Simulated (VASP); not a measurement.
# SnTe (Fm-3m) in VASP: notebook

Runs on SnTe. Level: PBE. Tasks: single point.

Program: VASP 6.6.1. These are calculated values, not measurements. Logs are shortened: lines on timing, memory, paths and dates and some standing lists are left out, and cuts for length are marked.

### Step 1. The cell of the first run

Symmetry: Fm-3m, No. 225, cubic system. Conventional cell: a = 6.411 Å, b = 6.411 Å, c = 6.411 Å, α = 90.00°, β = 90.00°, γ = 90.00°. Within 4.2 Å of Sn (site symmetry m-3m) lie 6 Te at 3.21 Å. Te (site symmetry m-3m) has 6 Sn at 3.21 Å within 4.2 Å.

### Step 2. Single point, PBE

File INCAR:

```
ALGO = Normal ; EDIFF = 1E-6
ENCUT = 500 ; GGA = PE
GGA_COMPAT = False ; ISIF = 2
ISMEAR = 0 ; LASPH = True
LCHARG = False ; LREAL = False
LWAVE = False ; NBANDS = 28
NELM = 120 ; PREC = Accurate
SIGMA = 0.1
```

File KPOINTS:

```
k-points
0
Gamma
  4 4 4
```

File POSCAR:

```
SnTe
1.0
    4.5331959433      0.0000000000      0.0000000000
    0.0000000000      4.5331959433      0.0000000000
    0.0000000000      0.0000000000      6.4109071428
Sn Te
2 2
Direct
    0.0000000000      0.0000000000      0.0000000000
    0.5000000000      0.5000000000      0.5000000000
    0.5000000000      0.5000000000      0.0000000000
    0.0000000000      0.0000000000      0.5000000000
```

Potentials or basis: VASP PAW PBE potentials, release 64 (Sn_d, Te).

Started as:

```
$ cat potpaw_PBE.64/Sn_d/POTCAR potpaw_PBE.64/Te/POTCAR > POTCAR
$ mpirun -np 1 vasp_std > vasp.out
```

OUTCAR:

```text
EDIFF = 1E-6
   ENCUT = 500
   GGA = PE
   ISIF = 2
   ISMEAR = 0
   LASPH = True
   LREAL = False
   NELM = 120
   PREC = Accurate

 ion  position               nearest neighbor table
   1  0.000  0.000  0.000-   4 3.21   4 3.21   3 3.21   3 3.21   3 3.21   3 3.21
   2  0.500  0.500  0.500-   3 3.21   3 3.21   4 3.21   4 3.21   4 3.21   4 3.21
   3  0.500  0.500  0.000-   2 3.21   2 3.21   1 3.21   1 3.21   1 3.21   1 3.21
   4  0.000  0.000  0.500-   1 3.21   1 3.21   2 3.21   2 3.21   2 3.21   2 3.21

  LATTYP: Found a simple tetragonal cell.
 ALAT       =     4.5331959433
 C/A-ratio  =     1.4142135533

  Lattice vectors:

 A1 = (   4.5331959433,   0.0000000000,   0.0000000000)
 A2 = (   0.0000000000,   4.5331959433,   0.0000000000)
 A3 = (   0.0000000000,   0.0000000000,   6.4109071428)

Analysis of symmetry for initial positions (statically):
=====================================================================
 Subroutine PRICEL returns following result:

  LATTYP: Found a face centered cubic cell.
 ALAT       =     6.4109071634

  Lattice vectors:

 A1 = (  -2.2665979716,  -2.2665979716,  -3.2054535714)
 A2 = (   2.2665979717,  -2.2665979717,  -3.2054535714)
 A3 = (   0.0000000000,  -4.5331959433,  -0.0000000000)

   2 primitive cells build up your supercell.

 Routine SETGRP: Setting up the symmetry group for a
 simple tetragonal supercell.

 Subroutine GETGRP returns: Found 16 space group operations
 (whereof 16 operations were pure point group operations)
 out of a pool of 16 trial point group operations.

The static configuration has the point symmetry D_4h.

Analysis of symmetry for dynamics (positions and initial velocities):
=====================================================================
 Subroutine PRICEL returns following result:

  LATTYP: Found a face centered cubic cell.
 ALAT       =     6.4109071634

  Lattice vectors:

 A1 = (  -2.2665979716,  -2.2665979716,  -3.2054535714)
 A2 = (   2.2665979717,  -2.2665979717,  -3.2054535714)
 A3 = (   0.0000000000,  -4.5331959433,  -0.0000000000)

   2 primitive cells build up your supercell.

 Routine SETGRP: Setting up the symmetry group for a
 simple tetragonal supercell.

 Subroutine GETGRP returns: Found 16 space group operations
 (whereof 16 operations were pure point group operations)
 out of a pool of 16 trial point group operations.

The dynamic configuration has the point symmetry D_4h.

 Subroutine INISYM returns: Found 16 space group operations
 (whereof 16 operations are pure point group operations),
 and found     2 'primitive' translations

----------------------------------------------------------------------------------------

                                     Primitive cell

  volume of cell :      65.8716

  direct lattice vectors                    reciprocal lattice vectors
    -2.266597972 -2.266597972 -3.205453571    -0.220594921  0.000000000 -0.155984165
     2.266597972 -2.266597972 -3.205453571     0.220594921  0.000000000 -0.155984165
     0.000000000 -4.533195943 -0.000000000    -0.000000000 -0.220594921  0.155984165

  length of vectors
     4.533195929  4.533195929  4.533195943     0.270172498  0.270172498  0.270172498

  position of ions in fractional coordinates (direct lattice)
     0.000000000  0.000000000  0.000000000
     0.500000000  0.500000000  0.500000000

  ion indices of the primitive-cell ions
   primitive index   ion index
                 1           1
                 2           4

----------------------------------------------------------------------------------------

 KPOINTS: k-points

Automatic generation of k-mesh.
 Grid dimensions read from file:
 generate k-points for:    4    4    4

 Generating k-lattice:

  Cartesian coordinates                     Fractional coordinates (reciprocal lattice)
     0.055148730  0.000000000  0.000000000     0.250000000  0.000000000  0.000000000
     0.000000000  0.055148730  0.000000000     0.000000000  0.250000000  0.000000000
     0.000000000  0.000000000  0.038996041     0.000000000  0.000000000  0.250000000

  Length of vectors
     0.055148730  0.055148730  0.038996041

  Shift w.r.t. Gamma in fractional coordinates (k-lattice)
     0.000000000  0.000000000  0.000000000

 Subroutine IBZKPT returns following result:
 ===========================================

 Found     18 irreducible k-points:

 Following reciprocal coordinates:
            Coordinates               Weight
  0.000000  0.000000  0.000000      1.000000
  0.250000  0.000000  0.000000      4.000000
  0.500000  0.000000  0.000000      2.000000
  0.250000  0.250000  0.000000      4.000000
  0.500000  0.250000  0.000000      4.000000
  0.500000  0.500000  0.000000      1.000000
[... 10 lines left out ...]
  0.500000  0.250000  0.500000      4.000000
  0.500000  0.500000  0.500000      1.000000
   k-points           NKPTS =     18   k-points in BZ     NKDIM =     18   number of bands    NBANDS=     28
   number of dos      NEDOS =    301   number of ions     NIONS =      4
   total plane-waves  NPLWV =  62208
   dimension x,y,z NGX =    36 NGY =   36 NGZ =   48
   dimension x,y,z NGXF=    72 NGYF=   72 NGZF=   96
   ions per type =               2   2
   NGX,Y,Z   is equivalent  to a cutoff of  13.20, 13.20, 12.45 a.u.
   NGXF,Y,Z  is equivalent  to a cutoff of  26.40, 26.40, 24.89 a.u.
 SYSTEM =  unknown system
   PREC   = accura    normal or accurate (medium, high low for compatibility)
   ISTART =      0    job   : 0-new  1-cont  2-samecut
   ICHARG =      2    charge: 1-file 2-atom 10-const
   ISPIN  =      1    spin polarized calculation?
   LNONCOLLINEAR =      F non collinear calculations
   LSORBIT =      F    spin-orbit coupling
   LASPH  =      T    aspherical Exc in radial PAW
   ENCUT  =  500.0 eV  36.75 Ry    6.06 a.u.   8.27  8.27 11.69*2*pi/ulx,y,z
   NELM   =    120;   NELMIN=  2; NELMDL= -5     # of ELM steps
   EDIFF  = 0.1E-05   stopping-criterion for ELM
   LREAL  =      F    real-space projection
   EDIFFG = 0.1E-04   stopping-criterion for IOM
   NSW    =      0    number of steps for IOM
   IBRION =     -1    ionic relax: 0-MD 1-quasi-New 2-CG
   NFREE  =      0    steps in history (QN), initial steepest desc. (CG)
   ISIF   =      2    stress and relaxation
   ISYM   =      2    0-nonsym 1-usesym 2-fastsym
   POTIM  = 0.5000    time-step for ionic-motion
   TEBEG  =    0.0;   TEEND  =   0.0 temperature during run
   PSTRESS=    0.0 pullay stress
   NELECT =      40.0000    total number of electrons
   NUPDOWN=      -1.0000    fix difference up-down
   EMIN   =  10.00;   EMAX   =-10.00  energy-range for DOS
   EFERMI =   0.00;   METHOD = LEGACY
   ISMEAR =     0;   SIGMA  =   0.10  broadening in eV -4-tet -1-fermi 0-gaus
   EFERMI_NEDOS =   21; number of points for ismear=-14 and -15
   IALGO  =     38    algorithm
   IMIX   =      4    mixing-type and parameters
     AMIX     =   0.40;   BMIX     =  1.00
     AMIX_MAG =   1.60;   BMIX_MAG =  1.00
  volume/ion in A,a.u.               =      32.94       222.26
  Fermi-wavevector in a.u.,A,eV,Ry     =   1.100319  2.079302 16.472604  1.210702
  Thomas-Fermi vector in A             =   2.236728
   LORBIT       =      0    0 simple, 1 ext, 2 COOP (PROOUT), +10 PAW based schemes
   GGA     = PE    functional components
   LHFCALC =     F    Hartree Fock is set to
   AEXX    =    0.0000 exact exchange contribution
   IVDW    =     0    specifies the selected vdW correction
   LEPSILON=     F    determine dielectric tensor
   LRPA    =     F    only Hartree local field effects (RPA)
 non-spin polarized calculation
 Gauss-broadening in eV      SIGMA  =   0.10
  energy-cutoff  :      500.00
  volume of cell :      131.74
 maximum number of plane-waves:      3400
 NGX is ok and might be reduce to    36

 number of electron      40.0000021 magnetization

 Free energy of the ion-electron system (eV)
  ---------------------------------------------------
  ext. energy  EPLUGINS =         0.00000000
  ---------------------------------------------------
  free energy    TOTEN  =       -15.12005150 eV

  energy without entropy =      -15.11348136  energy(sigma->0) =      -15.11676643

 E-fermi :   6.3382     XC(G=0):  -9.2704

 val. band max:        6.3115772858   @ k =   0.5000   0.0000   0.5000
 cond. band min:       6.3648046946   @ k =   0.5000   0.0000   0.5000
 fundamental gap:      0.0532274088
 Fermi energy:         6.3381909900

 k-point     1 :       0.0000    0.0000    0.0000
  band No.  band energies     occupation
      1     -15.5870      2.00000
      2     -15.5740      2.00000
      3     -15.5723      2.00000
      4     -15.5715      2.00000
      5     -15.5704      2.00000
      6     -15.5704      2.00000
[... 20 lines left out ...]
     27      11.1656      0.00000
     28      11.1677      0.00000

 k-point     2 :       0.2500    0.0000    0.0000
  band No.  band energies     occupation
      1     -15.5836      2.00000
      2     -15.5746      2.00000
      3     -15.5740      2.00000
      4     -15.5714      2.00000
      5     -15.5700      2.00000
      6     -15.5690      2.00000
[... 20 lines left out ...]
     27      11.0878      0.00000
     28      11.5647      0.00000

 k-point     3 :       0.5000    0.0000    0.0000
  band No.  band energies     occupation
      1     -15.5781      2.00000
      2     -15.5781      2.00000
      3     -15.5750      2.00000
      4     -15.5750      2.00000
      5     -15.5679      2.00000
      6     -15.5679      2.00000
[... 20 lines left out ...]
     27      12.2284      0.00000
     28      12.2284      0.00000

 k-point     4 :       0.2500    0.2500    0.0000
  band No.  band energies     occupation
      1     -15.5824      2.00000
      2     -15.5788      2.00000
      3     -15.5726      2.00000
      4     -15.5718      2.00000
      5     -15.5717      2.00000
      6     -15.5676      2.00000
[... 20 lines left out ...]
     27      10.9021      0.00000
     28      12.1926      0.00000

 k-point     5 :       0.5000    0.2500    0.0000
  band No.  band energies     occupation
      1     -15.5822      2.00000
      2     -15.5822      2.00000
      3     -15.5719      2.00000
      4     -15.5719      2.00000
      5     -15.5713      2.00000
      6     -15.5713      2.00000
[... 20 lines left out ...]
     27      10.9540      0.00000
     28      10.9540      0.00000

 k-point     6 :       0.5000    0.5000    0.0000
  band No.  band energies     occupation
      1     -15.5857      2.00000
      2     -15.5857      2.00000
      3     -15.5733      2.00000
      4     -15.5733      2.00000
      5     -15.5698      2.00000
      6     -15.5698      2.00000
[... 277 lines left out ...]
      5     -15.5685      2.00000
      6     -15.5685      2.00000
[... 20 lines left out ...]
     27      13.9789      0.00000
     28      13.9789      0.00000

 k-point    16 :       0.2500    0.2500    0.5000
  band No.  band energies     occupation
      1     -15.5774      2.00000
      2     -15.5774      2.00000
      3     -15.5758      2.00000
      4     -15.5758      2.00000
      5     -15.5673      2.00000
      6     -15.5673      2.00000
[... 20 lines left out ...]
     27      12.2285      0.00000
     28      12.2285      0.00000

 k-point    17 :       0.5000    0.2500    0.5000
  band No.  band energies     occupation
      1     -15.5787      2.00000
      2     -15.5787      2.00000
      3     -15.5758      2.00000
      4     -15.5758      2.00000
      5     -15.5678      2.00000
      6     -15.5678      2.00000
[... 20 lines left out ...]
     27      12.3608      0.00000
     28      12.3608      0.00000

 k-point    18 :       0.5000    0.5000    0.5000
  band No.  band energies     occupation
      1     -15.5811      2.00000
      2     -15.5811      2.00000
      3     -15.5739      2.00000
      4     -15.5739      2.00000
      5     -15.5676      2.00000
      6     -15.5676      2.00000
[... 20 lines left out ...]
     27      12.1930      0.00000
     28      12.1930      0.00000

------------------------ aborting loop because EDIFF is reached ----------------------------------------

  FORCE on cell =-STRESS in cart. coord.  units (eV):
  Direction    XX          YY          ZZ          XY          YZ          ZX
  --------------------------------------------------------------------------------------
  -------------------------------------------------------------------------------------
  Total       -0.1456066     -0.1456066     -0.1871580      0.0000000      0.0000000      0.0000000
  in kB       -1.7707736     -1.7707736     -2.2760961      0.0000000      0.0000000      0.0000000
  external PRESSURE =      -1.9392145 kB  Pullay stress =       0.0000000 kB

 VOLUME and BASIS-vectors are now :
 -----------------------------------------------------------------------------
  energy-cutoff  :      500.00
  volume of cell :      131.74
      direct lattice vectors                 reciprocal lattice vectors
     4.533195943  0.000000000  0.000000000     0.220594921  0.000000000  0.000000000
     0.000000000  4.533195943  0.000000000     0.000000000  0.220594921  0.000000000
     0.000000000  0.000000000  6.410907143     0.000000000  0.000000000  0.155984165

 POSITION                                       TOTAL-FORCE (eV/Angst)
 -----------------------------------------------------------------------------------
      0.00000      0.00000      0.00000         0.000000     -0.000000     -0.000000
      2.26660      2.26660      3.20545        -0.000000      0.000000      0.000000
      2.26660      2.26660      0.00000         0.000000     -0.000000     -0.000000
      0.00000      0.00000      3.20545         0.000000     -0.000000     -0.000000
 -----------------------------------------------------------------------------------
    total drift:                                0.000000      0.000000      0.000000

  FREE ENERGIE OF THE ION-ELECTRON SYSTEM (eV)
  ---------------------------------------------------
  free  energy   TOTEN  =       -15.1200514990 eV

  energy  without entropy=      -15.1134813613  energy(sigma->0) =      -15.11676643
```

It took 51 s on 1 thread of Intel Xeon 8481C, shared host; peak memory 0.27 GiB.

What came out:

```yaml
Free_energy: -15.1201 eV
Pressure: -0.2 GPa
Band_gap_on_the_k_mesh: 0.05 eV
```

Caveat: semilocal functionals underestimate gaps, and a narrow one can read as zero; spin-orbit coupling is left out, which moves the levels of the heavy elements. A k mesh can miss the band edges.

### Step 3. Single point, PBE

File INCAR:

```
ALGO = Normal ; EDIFF = 1E-6
ENCUT = 500 ; GGA = PE
GGA_COMPAT = F ; ISIF = 2
ISMEAR = 0 ; LASPH = T
LCHARG = F ; LREAL = F
LWAVE = F ; NBANDS = 28
NELM = 120 ; PREC = Accurate
SIGMA = 0.01
```

File KPOINTS:

```
k-points
0
Gamma
  8 8 6
```

POSCAR is that of step 2.

Potentials or basis: VASP PAW PBE potentials, release 64 (Sn_d, Te).

Started as:

```
$ cat potpaw_PBE.64/Sn_d/POTCAR potpaw_PBE.64/Te/POTCAR > POTCAR
$ mpirun -np 1 vasp_std > vasp.out
```

It took 2.7 min on 1 thread of Intel Xeon 8481C, shared host; peak memory 0.36 GiB.

The run converged. Its results:

```
Free energy            : -15.1290 eV
Pressure               : 0.0 GPa
Band gap on the k mesh : 0.05 eV
```

Levels at points of the mesh, in eV from the valence-band top:
```tsv
k point	band 17	band 18	band 19	band 20	band 21	band 22	band 23	band 24
(0.00, 0.00, 0.00)	-3.49	-2.00	-2.00	-2.00	2.38	3.25	3.25	3.25
(0.50, 0.00, 0.00)	-1.85	-1.85	-0.97	-0.97	0.95	0.95	1.09	1.09
(0.50, 0.50, 0.00)	-3.49	-3.49	-3.49	-3.49	2.38	2.38	4.68	4.68
(0.00, 0.00, 0.50)	-2.84	-2.84	-1.91	-1.91	1.90	1.90	3.18	3.18
(0.50, 0.00, 0.50)	-1.67	-1.67	0.00	0.00	0.05	0.05	0.45	0.45
(0.50, 0.50, 0.50)	-4.50	-4.50	-0.81	-0.81	0.86	0.86	4.59	4.59
```

Caveat: semilocal functionals underestimate gaps, and a narrow one can read as zero; spin-orbit coupling is left out, which moves the levels of the heavy elements. A k mesh can miss the band edges.

[end of part 1 of 2]
